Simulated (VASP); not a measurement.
# AlSi16H7Cl3 in VASP: further runs

AlSi16H7Cl3 is run at these levels: LDA; tasks: single point.

Program: VASP 6.6.1. These are calculated values, not measurements. Logs are shortened: lines on timing, memory, paths and dates and some standing lists are left out, and cuts for length are marked.

## Step 1: The cell of the first run

The cell holds a slab with vacuum, 27 atoms: a = 7.679 Å, b = 7.679 Å, c = 17.869 Å, α = 90.00°, β = 90.00°, γ = 60.00°.

## Step 2: Single point, LDA, collinear spin

The input, INCAR:

```
  PREC = Accurate
  ENCUT = 400
  EDIFF = 1E-6
  ISMEAR = 0
  SIGMA = 0.05
  LREAL = False
  LASPH = True
  NELM = 200
  ALGO = Normal
  ISIF = 2
  LWAVE = False
  LCHARG = False
  ISPIN = 2
  MAGMOM = 0 0 0 0 0 0 0 0 0 0 0 0 0 0 0 0 0 0 0 0.22 0 0 0 0 0 0 0
  LORBIT = 11
  GGA = CA
  NBANDS = 70
  GGA_COMPAT = False
  NELMDL = -8
```

The input, KPOINTS:

```
regular mesh
0
Gamma
  2 2 1
```

The input, POSCAR:

```
AlSi16H7Cl3
1.0
    7.6791800000      0.0000000000      0.0000000000
    3.8395900000      6.6503650000      0.0000000000
    0.0000000000      0.0000000000     17.8687650000
H Si Al Cl
7 16 1 3
Direct
    0.1666666792      0.1666666416      0.0559635767
    0.6666666792      0.1666666416      0.0559635767
    0.1666667168      0.6666665664      0.0559635767
    0.6666667168      0.6666665664      0.0559635767
    0.4906432331     -0.0263355470      0.4350179769
    0.0243051350      0.5068141373      0.4388248992
    0.4714877547      0.5434274660      0.4320497248
    0.1666666792      0.1666666416      0.1399089417
    0.6666666792      0.1666666416      0.1399089417
    0.1666667168      0.6666665664      0.1399089417
    0.6666667168      0.6666665664      0.1399089417
   -0.1681150322      0.3340339966      0.1851344511
    0.3346077362      0.3324182958      0.1807473544
   -0.1666145489      0.8340471538      0.1809667316
    0.3336258535      0.8337437118      0.1755149838
   -0.1720587108      0.3402026806      0.3200406407
    0.3344463668      0.3306962851      0.3109498614
   -0.1645020939      0.8293768838      0.3115822498
    0.3351675468      0.8404525165      0.3031609068
    0.0095244670     -0.0037569366      0.3422654000
    0.5017945590     -0.0031312567      0.3524518902
    0.0076747009      0.5009726534      0.3555113630
    0.4833655391      0.5180329200      0.3470201214
    0.7428608944      0.3053191817      0.4633647597
    1.0521354563     -0.0074105707      0.4633882644
    0.7762364562      0.5076530386      0.5326799026
    0.5640425434      0.2028202963      0.5149560700
```

Potentials or basis: VASP PAW LDA potentials, release 64 (H, Si, Al, Cl).

Started as:

```
$ cat potpaw_LDA.64/H/POTCAR potpaw_LDA.64/Si/POTCAR potpaw_LDA.64/Al/POTCAR potpaw_LDA.64/Cl/POTCAR > POTCAR
$ mpirun -np 1 vasp_std > vasp.out
```

OUTCAR:

```text
PREC = Accurate
   ENCUT = 400
   EDIFF = 1E-6
   ISMEAR = 0
   LREAL = False
   LASPH = True
   NELM = 200
   ISIF = 2
   ISPIN = 2
   LORBIT = 11
   GGA = CA
   NELMDL = -8

 ion  position               nearest neighbor table
   1  0.167  0.167  0.056-   8 1.50
   2  0.667  0.167  0.056-   9 1.50
   3  0.167  0.667  0.056-  10 1.50
   4  0.667  0.667  0.056-  11 1.50
   5  0.491  0.974  0.435-  21 1.49
   6  0.024  0.507  0.439-  22 1.50
   7  0.471  0.543  0.432-  23 1.53  24 2.05
   8  0.167  0.167  0.140-   1 1.50  15 2.30  13 2.34  12 2.37
   9  0.667  0.167  0.140-   2 1.50  13 2.33  14 2.33  12 2.35
  10  0.167  0.667  0.140-   3 1.50  15 2.31  14 2.33  13 2.34
  11  0.667  0.667  0.140-   4 1.50  15 2.30  14 2.34  12 2.36
  12  0.832  0.334  0.185-   9 2.35  11 2.36   8 2.37  16 2.41
  13  0.335  0.332  0.181-   9 2.33  17 2.33   8 2.34  10 2.34
  14  0.833  0.834  0.181-   9 2.33  18 2.33  10 2.33  11 2.34
  15  0.334  0.834  0.176-  19 2.28   8 2.30  11 2.30  10 2.31
  16  0.828  0.340  0.320-  20 2.32  23 2.34  22 2.35  12 2.41  24 2.69
  17  0.334  0.331  0.311-  22 2.32  13 2.33  23 2.33  21 2.34
  18  0.835  0.829  0.312-  22 2.32  20 2.33  14 2.33  21 2.34
  19  0.335  0.840  0.303-  20 2.28  15 2.28  23 2.29  21 2.32
  20  0.010  0.996  0.342-  25 2.19  19 2.28  16 2.32  18 2.33  24 3.11
  21  0.502  0.997  0.352-   5 1.49  19 2.32  18 2.34  17 2.34
  22  0.008  0.501  0.356-   6 1.50  17 2.32  18 2.32  16 2.35
  23  0.483  0.518  0.347-   7 1.53  19 2.29  17 2.33  16 2.34  24 2.78
  24  0.743  0.305  0.463-   7 2.05  26 2.10  27 2.11  25 2.39  16 2.69  23 2.78  20 3.11
  25  0.052  0.993  0.463-  20 2.19  24 2.39
  26  0.776  0.508  0.533-  24 2.10
  27  0.564  0.203  0.515-  24 2.11

  LATTYP: Found a hexagonal cell.
 ALAT       =     7.6791800344
 C/A-ratio  =     2.3269105451

  Lattice vectors:

 A1 = (  -3.8395900000,  -6.6503650000,   0.0000000000)
 A2 = (   7.6791800000,   0.0000000000,   0.0000000000)
 A3 = (   0.0000000000,   0.0000000000,  17.8687650000)

Analysis of symmetry for initial positions (statically):
=====================================================================
 Subroutine PRICEL returns:
 Original cell was already a primitive cell.

 Routine SETGRP: Setting up the symmetry group for a
 hexagonal supercell.

 Subroutine GETGRP returns: Found  1 space group operations
 (whereof  1 operations were pure point group operations)
 out of a pool of 24 trial point group operations.

The static configuration has the point symmetry C_1 .

Analysis of symmetry for dynamics (positions and initial velocities):
=====================================================================
 Subroutine PRICEL returns:
 Original cell was already a primitive cell.

 Routine SETGRP: Setting up the symmetry group for a
 hexagonal supercell.

 Subroutine GETGRP returns: Found  1 space group operations
 (whereof  1 operations were pure point group operations)
 out of a pool of 24 trial point group operations.

The dynamic configuration has the point symmetry C_1 .

Analysis of structural, dynamic, and magnetic symmetry:
=====================================================================
 Subroutine PRICEL returns:
 Original cell was already a primitive cell.

 Routine SETGRP: Setting up the symmetry group for a
 hexagonal supercell.

 Subroutine GETGRP returns: Found  1 space group operations
 (whereof  1 operations were pure point group operations)
 out of a pool of 24 trial point group operations.

The overall configuration has the point symmetry C_1 .

 Subroutine INISYM returns: Found  1 space group operations
 (whereof  1 operations are pure point group operations),
 and found     1 'primitive' translations

----------------------------------------------------------------------------------------

                                     Primitive cell

  volume of cell :     912.5462

  direct lattice vectors                    reciprocal lattice vectors
     7.679180000  0.000000000  0.000000000     0.130222237 -0.075183843  0.000000000
     3.839590000  6.650365000  0.000000000     0.000000000  0.150367687  0.000000000
     0.000000000  0.000000000 17.868765000     0.000000000  0.000000000  0.055963577

  length of vectors
     7.679180000  7.679180034 17.868765000     0.150367687  0.150367687  0.055963577

  position of ions in fractional coordinates (direct lattice)
     0.166666679  0.166666642  0.055963577
     0.666666679  0.166666642  0.055963577
[... 97 lines left out ...]
   PREC   = accura    normal or accurate (medium, high low for compatibility)
   ISTART =      0    job   : 0-new  1-cont  2-samecut
   ICHARG =      2    charge: 1-file 2-atom 10-const
   ISPIN  =      2    spin polarized calculation?
   LNONCOLLINEAR =      F non collinear calculations
   LSORBIT =      F    spin-orbit coupling
   LASPH  =      T    aspherical Exc in radial PAW
   ENCUT  =  400.0 eV  29.40 Ry    5.42 a.u.  12.52 12.52 29.14*2*pi/ulx,y,z
   NELM   =    200;   NELMIN=  2; NELMDL= -8     # of ELM steps
   EDIFF  = 0.1E-05   stopping-criterion for ELM
   LREAL  =      F    real-space projection
   EDIFFG = 0.1E-04   stopping-criterion for IOM
   NSW    =      0    number of steps for IOM
   IBRION =     -1    ionic relax: 0-MD 1-quasi-New 2-CG
   NFREE  =      0    steps in history (QN), initial steepest desc. (CG)
   ISIF   =      2    stress and relaxation
   ISYM   =      2    0-nonsym 1-usesym 2-fastsym
   POTIM  = 0.5000    time-step for ionic-motion
   TEBEG  =    0.0;   TEEND  =   0.0 temperature during run
   PSTRESS=    0.0 pullay stress
   NELECT =      95.0000    total number of electrons
   NUPDOWN=      -1.0000    fix difference up-down
   EMIN   =  10.00;   EMAX   =-10.00  energy-range for DOS
   EFERMI =   0.00;   METHOD = LEGACY
   ISMEAR =     0;   SIGMA  =   0.05  broadening in eV -4-tet -1-fermi 0-gaus
   EFERMI_NEDOS =   21; number of points for ismear=-14 and -15
   IALGO  =     38    algorithm
   IMIX   =      4    mixing-type and parameters
     AMIX     =   0.40;   BMIX     =  1.00
     AMIX_MAG =   1.60;   BMIX_MAG =  1.00
  volume/ion in A,a.u.               =      33.80       228.08
  Fermi-wavevector in a.u.,A,eV,Ry     =   0.770131  1.455336  8.069632  0.593101
  Thomas-Fermi vector in A             =   1.871268
   LORBIT       =     11    0 simple, 1 ext, 2 COOP (PROOUT), +10 PAW based schemes
   GGA     = CA    functional components
   LHFCALC =     F    Hartree Fock is set to
   AEXX    =    0.0000 exact exchange contribution
   IVDW    =     0    specifies the selected vdW correction
   LEPSILON=     F    determine dielectric tensor
   LRPA    =     F    only Hartree local field effects (RPA)
 spin polarized calculation
 Gauss-broadening in eV      SIGMA  =   0.05
  energy-cutoff  :      400.00
  volume of cell :      912.55
 maximum number of plane-waves:     16643
   NGX = 25   NGY = 25   NGZ = 59

 number of electron      95.0000011 magnetization       0.0005479

 number of electron      95.0000011 magnetization      -0.0000406

 Free energy of the ion-electron system (eV)
  ---------------------------------------------------
  ext. energy  EPLUGINS =         0.00000000
  ---------------------------------------------------
  free energy    TOTEN  =      -132.22762510 eV

  energy without entropy =     -132.22737316  energy(sigma->0) =     -132.22749913

 E-fermi :   0.2696     XC(G=0):  -5.2977

 val. band max:        0.1692953580   @ k =   0.5000   0.5000   0.0000
 cond. band min:       0.3699204079   @ k =   0.0000   0.0000   0.0000
 fundamental gap:      0.2006250499
 Fermi energy:         0.2696077770

 spin component 1

 k-point     1 :       0.0000    0.0000    0.0000
  band No.  band energies     occupation
      1     -17.2755      1.00000
      2     -15.6764      1.00000
      3     -15.3558      1.00000
      4     -12.1184      1.00000
      5     -10.9743      1.00000
      6      -9.9887      1.00000
[... 237 lines left out ...]
     58       2.9944      0.00000
     59       3.1360      0.00000
 Fermi energy:         0.2696077770

 spin component 2

 k-point     1 :       0.0000    0.0000    0.0000
  band No.  band energies     occupation
      1     -17.2755      1.00000
      2     -15.6764      1.00000
      3     -15.3558      1.00000
      4     -12.1184      1.00000
      5     -10.9743      1.00000
      6      -9.9887      1.00000
[... 237 lines left out ...]
     58       2.9944      0.00000
     59       3.1360      0.00000
 [bands above 59 left out]

------------------------ aborting loop because EDIFF is reached ----------------------------------------

  FORCE on cell =-STRESS in cart. coord.  units (eV):
  Direction    XX          YY          ZZ          XY          YZ          ZX
  --------------------------------------------------------------------------------------
  -------------------------------------------------------------------------------------
  Total        2.0039040      4.5425382      0.2391132     -2.0022426      0.0159632      0.0104441
  in kB        3.5182981      7.9754337      0.4198163     -3.5153812      0.0280270      0.0183369
  external PRESSURE =       3.9711827 kB  Pullay stress =       0.0000000 kB

 VOLUME and BASIS-vectors are now :
 -----------------------------------------------------------------------------
  energy-cutoff  :      400.00
  volume of cell :      912.55
      direct lattice vectors                 reciprocal lattice vectors
     7.679180000  0.000000000  0.000000000     0.130222237 -0.075183843  0.000000000
     3.839590000  6.650365000  0.000000000     0.000000000  0.150367687  0.000000000
     0.000000000  0.000000000 17.868765000     0.000000000  0.000000000  0.055963577

 POSITION                                       TOTAL-FORCE (eV/Angst)
 -----------------------------------------------------------------------------------
      1.91979      1.10839      1.00000        -0.092712      0.133639     -0.086617
      5.75938      1.10839      1.00000         0.067960      0.015795     -0.067226
      3.83959      4.43358      1.00000        -0.070228     -0.045218     -0.103090
      7.67918      4.43358      1.00000         0.084558     -0.104722     -0.090668
      7.50621      6.47522      7.77323        -0.001978      0.001456      0.016178
      2.13260      3.37050      7.84126         0.002819     -0.000558      0.013605
[... 19 lines left out ...]
      7.91004      3.37608      9.51833         0.003867      0.001739      0.003581
      5.11013      1.34883      9.20163        -0.002968      0.001565      0.002615
 -----------------------------------------------------------------------------------
    total drift:                                0.000494      0.000344     -0.000381

  FREE ENERGIE OF THE ION-ELECTRON SYSTEM (eV)
  ---------------------------------------------------
  free  energy   TOTEN  =      -132.2276250972 eV

  energy  without entropy=     -132.2273731650  energy(sigma->0) =     -132.22749913

 total charge

# of ion       s       p       d       tot
------------------------------------------
    1        0.540   0.014   0.000   0.553
    2        0.540   0.014   0.000   0.554
    3        0.542   0.014   0.000   0.556
    4        0.540   0.014   0.000   0.554
    5        0.537   0.015   0.000   0.552
    6        0.534   0.016   0.000   0.550
[... 19 lines left out ...]
   26        1.598   3.531   0.000   5.130
   27        1.599   3.534   0.000   5.133
--------------------------------------------------
tot         20.978  26.697   0.000  47.674

 magnetization (x)

# of ion       s       p       d       tot
------------------------------------------
    1        0.000  -0.000   0.000   0.000
    2        0.000  -0.000   0.000   0.000
    3        0.000  -0.000   0.000   0.000
    4        0.000  -0.000   0.000   0.000
    5        0.000   0.000   0.000   0.000
    6        0.000   0.000   0.000   0.000
[... 19 lines left out ...]
   26        0.000   0.000   0.000   0.000
   27        0.000   0.000   0.000   0.000
--------------------------------------------------
tot          0.000   0.000   0.000   0.000
```

It took 34 min on 1 thread of Intel Xeon 8259CL, shared host; peak memory 0.69 GiB.

Results:

```
Free energy                                           : -132.2276 eV
Largest force                                         : 0.217 eV/Å
Net moment                                            : 0.00 μB per cell
Valence electrons inside the program's atomic spheres : H 0.55, 0.56 (each value once); Si 1.74, 1.73, 1.70, 1.76, 1.71, 1.77, 1.68 (each value once); Al 0.75; Cl 5.10, 5.13 (each value once)
```

Forces on the atoms (eV/Å):
```
H   -0.093  0.134 -0.087
H    0.068  0.016 -0.067
H   -0.070 -0.045 -0.103
H    0.085 -0.105 -0.091
H   -0.002  0.001  0.016
H    0.003 -0.001  0.014
H   -0.003  0.003  0.016
Si  -0.081  0.149  0.136
Si   0.100  0.049  0.183
Si  -0.116 -0.099 -0.059
Si   0.101 -0.101  0.043
Si   0.001  0.000  0.005
Si   0.001  0.000  0.003
Si   0.000  0.000  0.002
Si   0.002  0.000  0.005
Si   0.004  0.001 -0.005
Si   0.000  0.001 -0.003
Si   0.000 -0.001 -0.001
Si   0.001 -0.002 -0.002
Si   0.001  0.004  0.021
Si   0.003 -0.001 -0.009
Si  -0.003 -0.001 -0.008
Si   0.002 -0.003 -0.007
Al  -0.010  0.003  0.001
Cl   0.005 -0.007 -0.011
Cl   0.004  0.002  0.004
Cl  -0.003  0.002  0.003
```

Caveat: the k points lie up to 0.47 Å⁻¹ apart.

(Continued in part 2 of 2.)
